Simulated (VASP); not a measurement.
# PrW2I2 in VASP: a series of runs

PrW2I2 is run at these levels: PBE; tasks: relaxation of cell and atoms.

Everything below comes from runs of VASP 6.6.1. Logs are shortened: lines on timing, memory, paths and dates and some standing lists are left out, and cuts for length are marked.

### 1 The cell of the first run

The structure is tetragonal, space group I4/mmm (No. 139). The conventional cell has a = 6.364 Å, b = 6.364 Å, c = 7.938 Å, α = 90.00°, β = 90.00°, γ = 90.00°. Within 3.5 Å of Pr (site symmetry 4/mmm) lie 2 I at 2.66 Å. W (site symmetry -4m2) has 4 I at 3.25 Å and 4 Pr at 3.75 Å and 2 W at 3.97 Å within 4.3 Å. Within 3.4 Å of I (site symmetry 4mm) lie 1 I at 2.62 Å and 1 Pr at 2.66 Å and 4 W at 3.25 Å.

The cell was generated, and may not be a known phase.

### 2 Relaxation of cell and atoms, PBE

The input, INCAR:

```
ALGO     = Normal         # electronic algorithm
EDIFF    = 1E-7           # SCF threshold, eV
EDIFFG   = -0.08          # ionic threshold
ENCUT    = 500            # plane-wave cutoff, eV
GGA      = PE             # functional
GGA_COMPAT= F            
IBRION   = 2              # ionic algorithm
ISIF     = 3              # what is computed and relaxed
ISMEAR   = 0              # smearing method
LASPH    = T              # aspherical terms in the spheres
LCHARG   = F              # write CHGCAR
LMAXMIX  = 6              # l up to which the mixer works
LREAL    = F              # projectors in reciprocal space
LWAVE    = F              # write WAVECAR
NELM     = 200            # most SCF steps
NELMIN   = 4            
NSW      = 36             # ionic steps
PREC     = Accurate       # precision mode
SIGMA    = 0.2            # smearing width, eV
```

The input, KPOINTS:

```
k-points
0
Gamma
  4 4 4
```

The input, POSCAR:

```
PrW2I2
1.0
   -3.1818857300      3.1818857300      3.9687543000
    3.1818857300     -3.1818857300      3.9687543000
    3.1818857300      3.1818857300     -3.9687543000
Pr W I
1 2 2
Direct
    0.5000000000      0.5000000000      0.0000000000
    0.7500000000      0.2500000000      0.5000000000
    0.2500000000      0.7500000000      0.5000000000
    0.1647260900      0.1647260900      0.0000000000
    0.8352739100      0.8352739100      0.0000000000
```

Potentials or basis: VASP PAW PBE potentials, release 64 (Pr_3, W_sv, I), 4f in core.

Started as:

```console
$ cat potpaw_PBE.64/Pr_3/POTCAR potpaw_PBE.64/W_sv/POTCAR potpaw_PBE.64/I/POTCAR > POTCAR
$ mpirun -np 1 vasp_std > vasp.out
```

OUTCAR:

```text
EDIFF = 1E-7
   EDIFFG = -0.08
   ENCUT = 500
   GGA = PE
   IBRION = 2
   ISIF = 3
   ISMEAR = 0
   LASPH = T
   LREAL = F
   NELM = 200
   NELMIN = 4
   NSW = 36
   PREC = Accurate

 ion  position               nearest neighbor table
   1  0.500  0.500  0.000-   4 2.66   5 2.66
   2  0.750  0.250  0.500-   5 3.25   4 3.25   5 3.25   4 3.25
   3  0.250  0.750  0.500-   5 3.25   4 3.25   5 3.25   4 3.25
   4  0.165  0.165  0.000-   5 2.62   1 2.66   2 3.25   3 3.25   2 3.25   3 3.25
   5  0.835  0.835  0.000-   4 2.62   1 2.66   3 3.25   2 3.25   2 3.25   3 3.25

  LATTYP: Found a body centered tetragonal cell.
 ALAT       =     6.3637714600
 C/A-ratio  =     1.2472963006

  Lattice vectors:

 A1 = (  -3.1818857300,   3.1818857300,   3.9687543000)
 A2 = (   3.1818857300,  -3.1818857300,   3.9687543000)
 A3 = (   3.1818857300,   3.1818857300,  -3.9687543000)

Analysis of symmetry for initial positions (statically):
=====================================================================
 Subroutine PRICEL returns:
 Original cell was already a primitive cell.

 Routine SETGRP: Setting up the symmetry group for a
 body centered tetragonal supercell.

 Subroutine GETGRP returns: Found 16 space group operations
 (whereof 16 operations were pure point group operations)
 out of a pool of 16 trial point group operations.

The static configuration has the point symmetry D_4h.

Analysis of symmetry for dynamics (positions and initial velocities):
=====================================================================
 Subroutine PRICEL returns:
 Original cell was already a primitive cell.

 Routine SETGRP: Setting up the symmetry group for a
 body centered tetragonal supercell.

 Subroutine GETGRP returns: Found 16 space group operations
 (whereof 16 operations were pure point group operations)
 out of a pool of 16 trial point group operations.

The dynamic configuration has the point symmetry D_4h.

 Subroutine INISYM returns: Found 16 space group operations
 (whereof 16 operations are pure point group operations),
 and found     1 'primitive' translations

----------------------------------------------------------------------------------------

                                     Primitive cell

  volume of cell :     160.7250

  direct lattice vectors                    reciprocal lattice vectors
    -3.181885730  3.181885730  3.968754300     0.000000000  0.157139521  0.125984115
     3.181885730 -3.181885730  3.968754300     0.157139521  0.000000000  0.125984115
     3.181885730  3.181885730 -3.968754300     0.157139521  0.157139521  0.000000000

  length of vectors
     5.999983691  5.999983691  5.999983691     0.201407116  0.201407116  0.222228842

  position of ions in fractional coordinates (direct lattice)
     0.500000000  0.500000000  0.000000000
     0.750000000  0.250000000  0.500000000
     0.250000000  0.750000000  0.500000000
     0.164726090  0.164726090  0.000000000
     0.835273910  0.835273910  0.000000000

  ion indices of the primitive-cell ions
   primitive index   ion index
                 1           1
                 2           2
                 3           3
                 4           4
                 5           5

----------------------------------------------------------------------------------------

 KPOINTS: k-points

Automatic generation of k-mesh.
 Grid dimensions read from file:
 generate k-points for:    4    4    4

 Generating k-lattice:

  Cartesian coordinates                     Fractional coordinates (reciprocal lattice)
     0.000000000  0.039284880  0.031496029     0.250000000  0.000000000  0.000000000
     0.039284880  0.000000000  0.031496029     0.000000000  0.250000000  0.000000000
     0.039284880  0.039284880  0.000000000     0.000000000  0.000000000  0.250000000

  Length of vectors
     0.050351779  0.050351779  0.055557211

  Shift w.r.t. Gamma in fractional coordinates (k-lattice)
     0.000000000  0.000000000  0.000000000

 Subroutine IBZKPT returns following result:
 ===========================================

 Found     13 irreducible k-points:

 Following reciprocal coordinates:
            Coordinates               Weight
  0.000000  0.000000  0.000000      1.000000
  0.250000  0.000000  0.000000      8.000000
  0.500000  0.000000  0.000000      4.000000
  0.250000  0.250000  0.000000      8.000000
  0.500000  0.250000  0.000000     16.000000
 -0.250000  0.250000  0.000000      4.000000
  0.500000  0.500000  0.000000      2.000000
  0.250000  0.250000  0.250000      2.000000
 -0.250000  0.250000  0.250000      4.000000
  0.500000  0.500000  0.250000      4.000000
 -0.250000  0.500000  0.250000      8.000000
 -0.250000 -0.250000  0.250000      2.000000
  0.500000  0.500000  0.500000      1.000000
   k-points           NKPTS =     13   k-points in BZ     NKDIM =     13   number of bands    NBANDS=     31
   number of dos      NEDOS =    301   number of ions     NIONS =      5
   total plane-waves  NPLWV = 110592
   dimension x,y,z NGX =    48 NGY =   48 NGZ =   48
   dimension x,y,z NGXF=    96 NGYF=   96 NGZF=   96
   ions per type =               1   2   2
   NGX,Y,Z   is equivalent  to a cutoff of  13.30, 13.30, 13.30 a.u.
   NGXF,Y,Z  is equivalent  to a cutoff of  26.60, 26.60, 26.60 a.u.
 SYSTEM =  unknown system
   PREC   = accura    normal or accurate (medium, high low for compatibility)
   ISTART =      0    job   : 0-new  1-cont  2-samecut
   ICHARG =      2    charge: 1-file 2-atom 10-const
   ISPIN  =      1    spin polarized calculation?
   LNONCOLLINEAR =      F non collinear calculations
   LSORBIT =      F    spin-orbit coupling
   LASPH  =      T    aspherical Exc in radial PAW
   ENCUT  =  500.0 eV  36.75 Ry    6.06 a.u.  10.94 10.94 10.94*2*pi/ulx,y,z
   NELM   =    200;   NELMIN=  4; NELMDL= -5     # of ELM steps
   EDIFF  = 0.1E-06   stopping-criterion for ELM
   LREAL  =      F    real-space projection
   EDIFFG = -.8E-01   stopping-criterion for IOM
   NSW    =     36    number of steps for IOM
   IBRION =      2    ionic relax: 0-MD 1-quasi-New 2-CG
   NFREE  =      1    steps in history (QN), initial steepest desc. (CG)
   ISIF   =      3    stress and relaxation
   ISYM   =      2    0-nonsym 1-usesym 2-fastsym
   POTIM  = 0.5000    time-step for ionic-motion
   TEBEG  =    0.0;   TEEND  =   0.0 temperature during run
   PSTRESS=    0.0 pullay stress
   NELECT =      53.0000    total number of electrons
   NUPDOWN=      -1.0000    fix difference up-down
   EMIN   =  10.00;   EMAX   =-10.00  energy-range for DOS
   EFERMI =   0.00;   METHOD = LEGACY
   ISMEAR =     0;   SIGMA  =   0.20  broadening in eV -4-tet -1-fermi 0-gaus
   EFERMI_NEDOS =   21; number of points for ismear=-14 and -15
   IALGO  =     38    algorithm
   IMIX   =      4    mixing-type and parameters
     AMIX     =   0.40;   BMIX     =  1.00
     AMIX_MAG =   1.60;   BMIX_MAG =  1.00
  volume/ion in A,a.u.               =      32.14       216.93
  Fermi-wavevector in a.u.,A,eV,Ry     =   1.131025  2.137328 17.404822  1.279218
  Thomas-Fermi vector in A             =   2.267723
   LORBIT       =      0    0 simple, 1 ext, 2 COOP (PROOUT), +10 PAW based schemes
   GGA     = PE    functional components
   LHFCALC =     F    Hartree Fock is set to
   AEXX    =    0.0000 exact exchange contribution
   IVDW    =     0    specifies the selected vdW correction
   LEPSILON=     F    determine dielectric tensor
   LRPA    =     F    only Hartree local field effects (RPA)
 conjugate gradient relaxation of ions
 non-spin polarized calculation
 Gauss-broadening in eV      SIGMA  =   0.20
  energy-cutoff  :      500.00
  volume of cell :      160.72
 maximum number of plane-waves:      4099
 NGX is ok and might be reduce to    48

--------------------------------------- Ionic step        1  -------------------------------------------

 number of electron      52.9999998 magnetization

 Free energy of the ion-electron system (eV)
  ---------------------------------------------------
  ext. energy  EPLUGINS =         0.00000000
  ---------------------------------------------------
  free energy    TOTEN  =       -19.73826660 eV

  energy without entropy =      -19.47331695  energy(sigma->0) =      -19.60579177

------------------------ aborting loop because EDIFF is reached ----------------------------------------

  FORCE on cell =-STRESS in cart. coord.  units (eV):
  Direction    XX          YY          ZZ          XY          YZ          ZX
  --------------------------------------------------------------------------------------
  -------------------------------------------------------------------------------------
  Total      -14.4597189    -14.4597189     29.8598105      0.0000000      0.0000000      0.0000000
  in kB     -144.1408469   -144.1408469    297.6557436      0.0000000      0.0000000      0.0000000
  external PRESSURE =       3.1246833 kB  Pullay stress =       0.0000000 kB
[... 98 lines left out ...]
  FREE ENERGIE OF THE ION-ELECTRON SYSTEM (eV)
  ---------------------------------------------------
  free  energy   TOTEN  =       -26.0578380345 eV

  energy  without entropy=      -25.8677048040  energy(sigma->0) =      -25.96277142

 E-fermi :   6.4099     XC(G=0):  -9.9151

 val. band max:        6.3978737746   @ k =   0.5000   0.5000   0.2500
 cond. band min:       6.4215149577   @ k =   0.2500   0.2500   0.2500
 fundamental gap:      0.0236411832
 Fermi energy:         6.4099297849

 k-point     1 :       0.0000    0.0000    0.0000
  band No.  band energies     occupation
      1     -67.6562      2.00000
      2     -67.6545      2.00000
      3     -32.1009      2.00000
      4     -32.1009      2.00000
      5     -32.0625      2.00000
      6     -32.0625      2.00000
[... 431 lines left out ...]
     30       6.8254      0.00331
     31       7.4203      0.00000

 E-fermi :  10.4275     XC(G=0): -11.7181

 val. band max:       10.4055306997   @ k =   0.2500   0.2500   0.0000
 cond. band min:      10.4562455080   @ k =   0.5000   0.5000   0.2500
 fundamental gap:      0.0507148083
 Fermi energy:        10.4275338858

 k-point     1 :       0.0000    0.0000    0.0000
  band No.  band energies     occupation
      1     -63.1354      2.00000
      2     -63.1096      2.00000
      3     -27.6504      2.00000
      4     -27.6504      2.00000
      5     -27.5319      2.00000
      6     -27.4473      2.00000
[... 431 lines left out ...]
     30      12.4777      0.00000
     31      12.4777      0.00000

[... ionic steps 4 to 20 ...]

--------------------------------------- Ionic step       21  -------------------------------------------

 number of electron      53.0000002 magnetization

------------------------ aborting loop because EDIFF is reached ----------------------------------------
[... 73 lines left out ...]
--------------------------------------- Ionic step       23  -------------------------------------------

 number of electron      53.0000001 magnetization

 Free energy of the ion-electron system (eV)
  ---------------------------------------------------
  ext. energy  EPLUGINS =         0.00000000
  ---------------------------------------------------
  free energy    TOTEN  =       -28.54930636 eV

  energy without entropy =      -28.45233640  energy(sigma->0) =      -28.50082138

 E-fermi :   8.2744     XC(G=0): -10.8175

 val. band max:        8.1639811670   @ k =  -0.2500   0.2500   0.2500
 cond. band min:       8.2779640623   @ k =   0.5000   0.5000   0.2500
 fundamental gap:      0.1139828953
 Fermi energy:         8.2744405736

 k-point     1 :       0.0000    0.0000    0.0000
  band No.  band energies     occupation
      1     -65.4945      2.00000
      2     -65.4834      2.00000
      3     -29.8950      2.00000
      4     -29.8950      2.00000
      5     -29.7481      2.00000
      6     -29.7481      2.00000
[... 463 lines left out ...]
  FREE ENERGIE OF THE ION-ELECTRON SYSTEM (eV)
  ---------------------------------------------------
  free  energy   TOTEN  =       -28.5493063579 eV

  energy  without entropy=      -28.4523364047  energy(sigma->0) =      -28.50082138

 reached required accuracy - stopping structural energy minimisation
```

It took 13 min on 1 thread of Intel Xeon 6975P-C (Granite Rapids), shared host; peak memory 0.41 GiB.

What came out:

| Quantity | Value |
| --- | --- |
| Free energy | -28.5493 eV |
| Relaxed volume | 25.04 Å³/atom |
| Relaxed cell | a = 6.675 Å, b = 6.675 Å, c = 6.675 Å, α = 139.31°, β = 139.31°, γ = 58.90° |
| Space group after relaxing (to 0.1 Å) | I4/mmm (No. 139) |
| Energy gained by relaxing | 1762.2 meV/atom |
| Ionic steps | 23 |
| Pressure after relaxing | 0.0 GPa |
| Largest force after relaxing | 0.032 eV/Å |
| Band gap on the k mesh | zero (an odd number of electrons rules out a gap without spin polarisation) |

Forces in eV/Å, atoms in the order of the input:
```
Pr   0.000  0.000  0.000
W    0.000  0.000  0.000
W    0.000  0.000  0.000
I    0.000  0.000  0.032
I    0.000  0.000 -0.032
```

Stress tensor (GPa, compression positive):
```
-0.06  0.00  0.00
 0.00 -0.06  0.00
 0.00  0.00  0.10
```

Step by step:
```tsv
step	energy change (eV)	largest force (eV/Å)	pressure (GPa)	volume (Å³)
1	0.0000	2.1330	0.31	160.72
2	-6.1192	1.0293	-7.60	153.29
3	-6.3196	1.4840	-6.45	151.40
4	-6.4729	2.6604	-2.73	147.06
5	-6.4535	2.1065	-4.57	148.99
6	-7.1482	3.9160	4.56	130.52
7	-7.1691	4.3659	8.47	125.60
8	-7.4220	4.2430	9.24	123.47
9	-8.0371	3.2424	11.93	117.17
10	-7.3758	1.8976	22.80	104.93
11	-8.1887	2.2013	13.96	113.79
12	-8.6047	0.8893	6.64	118.72
13	-8.7477	0.4711	-0.36	124.95
14	-8.7496	0.3600	0.20	124.37
15	-8.7677	0.2709	0.04	124.69
16	-8.8006	0.0308	-0.36	125.61
17	-8.7879	0.3873	-0.83	127.34
18	-8.8066	0.1422	-0.58	126.29
19	-8.8066	0.1251	-0.56	126.22
20	-8.8089	0.1495	-0.08	125.60
21	-8.8092	0.1640	0.21	125.24
22	-8.8105	0.0874	0.13	125.23
23	-8.8110	0.0323	-0.01	125.20
```

Final structure:
```cif
data_structure
_symmetry_space_group_name_H-M 'P 1'
_symmetry_Int_Tables_number 1
_cell_length_a 6.6750
_cell_length_b 6.6750
_cell_length_c 6.6750
_cell_angle_alpha 139.314
_cell_angle_beta 139.314
_cell_angle_gamma 58.896
_cell_volume 125.20
loop_
_atom_site_label
_atom_site_type_symbol
_atom_site_fract_x
_atom_site_fract_y
_atom_site_fract_z
_atom_site_occupancy
Pr1 Pr 0.50000 0.50000 0.00000 1
W1 W 0.75000 0.25000 0.50000 1
W2 W 0.25000 0.75000 0.50000 1
I1 I 0.13884 0.13884 0.00000 1
I2 I 0.86116 0.86116 0.00000 1
```

Levels at points of the mesh, in eV from the Fermi level:
| k point | band 24 | band 25 | band 26 | band 27 | band 28 | band 29 |
| --- | --- | --- | --- | --- | --- | --- |
| (0.00, 0.00, 0.00) | -0.90 | -0.11 | -0.11 | 0.54 | 0.74 | 1.66 |
| (0.50, 0.00, 0.00) | -1.32 | -1.06 | -0.70 | -0.43 | 0.40 | 0.82 |
| (0.50, 0.50, 0.00) | -1.57 | -0.94 | -0.64 | 0.18 | 0.28 | 1.96 |
| (0.50, 0.50, 0.50) | -0.53 | 0.61 | 0.61 | 0.69 | 0.76 | 1.35 |

Caveat: the volume moved by over 15 % at a fixed basis, so the end points are rough; spin-orbit coupling is left out, which moves the levels of the heavy elements; the 4f electrons are frozen in the core, so they carry no moment and show no levels; the run has no spin polarisation; the relaxation stopped at a loose force limit of 0.08 eV/Å, so its end isn't a converged minimum. Spin polarisation is off, so any magnetic state and its effect on volume and gap are missing.

### 3 Relaxation of cell and atoms, PBE

This run uses another cell than the first one, of 34.35 Å³/atom.

The input, INCAR:

```
SYSTEM = PrW2I2
PREC = Accurate ; ENCUT = 500
EDIFF = 1E-7 ; ISMEAR = 0
SIGMA = 0.2 ; LREAL = .False.
LASPH = .True. ; NELM = 200
ALGO = Normal ; ISIF = 3
LWAVE = .False. ; LCHARG = .False.
GGA = PE ; IBRION = 2
NSW = 36 ; EDIFFG = -0.08
GGA_COMPAT = .False. ; NELMIN = 4
LMAXMIX = 6
```

The input, KPOINTS:

```
Automatic mesh
0
Gamma
  4 4 4
  0 0 0
```

The input, POSCAR:

```
PrW2I2
1.0
   -3.0419890700      3.0419890700      4.6396234900
    3.0419890700     -3.0419890700      4.6396234900
    3.0419890700      3.0419890700     -4.6396234900
Pr W I
1 2 2
Direct
    0.0000000000      0.0000000000      0.0000000000
    0.5000000000      0.0000000000      0.5000000000
    0.0000000000      0.5000000000      0.5000000000
    0.7500000000      0.2500000000      0.5000000000
    0.2500000000      0.7500000000      0.5000000000
```

Potentials or basis: VASP PAW PBE potentials, release 64 (Pr_3, W_sv, I), 4f in core.

Started as:

```console
$ cat potpaw_PBE.64/Pr_3/POTCAR potpaw_PBE.64/W_sv/POTCAR potpaw_PBE.64/I/POTCAR > POTCAR
$ mpirun -np 1 vasp_std > vasp.out
```

It took 8.2 min on 1 thread of Intel Xeon 6975P-C (Granite Rapids), shared host; peak memory 0.39 GiB.

The run converged. Its results:

- Free energy: -25.8907 eV
- Relaxed volume: 32.00 Å³/atom
- Relaxed cell: a = 6.550 Å, b = 6.550 Å, c = 6.550 Å, α = 130.22°, β = 130.22°, γ = 73.06°
- Space group after relaxing (to 0.1 Å): I4/mmm (No. 139)
- Energy gained by relaxing: 610.1 meV/atom
- Ionic steps: 13
- Pressure after relaxing: 0.0 GPa
- Band gap on the k mesh: zero (an odd number of electrons rules out a gap without spin polarisation)

The path:
```
step  energy change (eV)  largest force (eV/Å)  pressure (GPa)  volume (Å³)
   1              0.0000                0.0000           12.92       171.73
   2              0.9928                0.0000           -7.21       234.71
   3             -0.4444                0.0000           -7.58       219.59
   4             -1.4452                0.0000           -7.29       208.40
   5             -2.4638                0.0000           -3.90       190.53
   6             -2.4644                0.0000           -2.91       188.36
   7             -2.4698                0.0000           -3.40       189.37
   8             -2.9009                0.0000           -2.11       172.70
   9             -3.0481                0.0000           -0.05       160.64
  10             -3.0495                0.0000            0.33       159.09
  11             -3.0495                0.0000            0.18       159.67
  12             -3.0494                0.0000           -0.28       160.39
  13             -3.0505                0.0000           -0.05       160.01
```

Final structure:
```cif
data_structure
_symmetry_space_group_name_H-M 'P 1'
_symmetry_Int_Tables_number 1
_cell_length_a 6.5502
_cell_length_b 6.5502
_cell_length_c 6.5502
_cell_angle_alpha 130.220
_cell_angle_beta 130.220
_cell_angle_gamma 73.055
_cell_volume 160.01
loop_
_atom_site_label
_atom_site_type_symbol
_atom_site_fract_x
_atom_site_fract_y
_atom_site_fract_z
_atom_site_occupancy
Pr1 Pr 0.00000 0.00000 0.00000 1
W1 W 0.50000 0.00000 0.50000 1
W2 W 0.00000 0.50000 0.50000 1
I1 I 0.75000 0.25000 0.50000 1
I2 I 0.25000 0.75000 0.50000 1
```

Levels at points of the mesh, in eV from the Fermi level:
```
           k point  band 24  band 25  band 26  band 27  band 28  band 29
(0.00, 0.00, 0.00)    -1.05    -1.05    -0.90     0.10     0.37     0.37
(0.50, 0.00, 0.00)    -0.77    -0.59    -0.36    -0.05    -0.01     0.14
(0.50, 0.50, 0.00)    -0.48    -0.47     0.31     0.41     0.87     0.89
(0.50, 0.50, 0.50)    -2.00    -2.00    -0.94     0.49     1.11     1.11
```

Caveat: spin-orbit coupling is left out, which moves the levels of the heavy elements; the 4f electrons are frozen in the core, so they carry no moment and show no levels; the run has no spin polarisation. Spin polarisation is off, so any magnetic state and its effect on volume and gap are missing.

(Part 1 of 2 ends here.)

The gap in the log of VASP goes by the Fermi energy; the results here count the filled bands.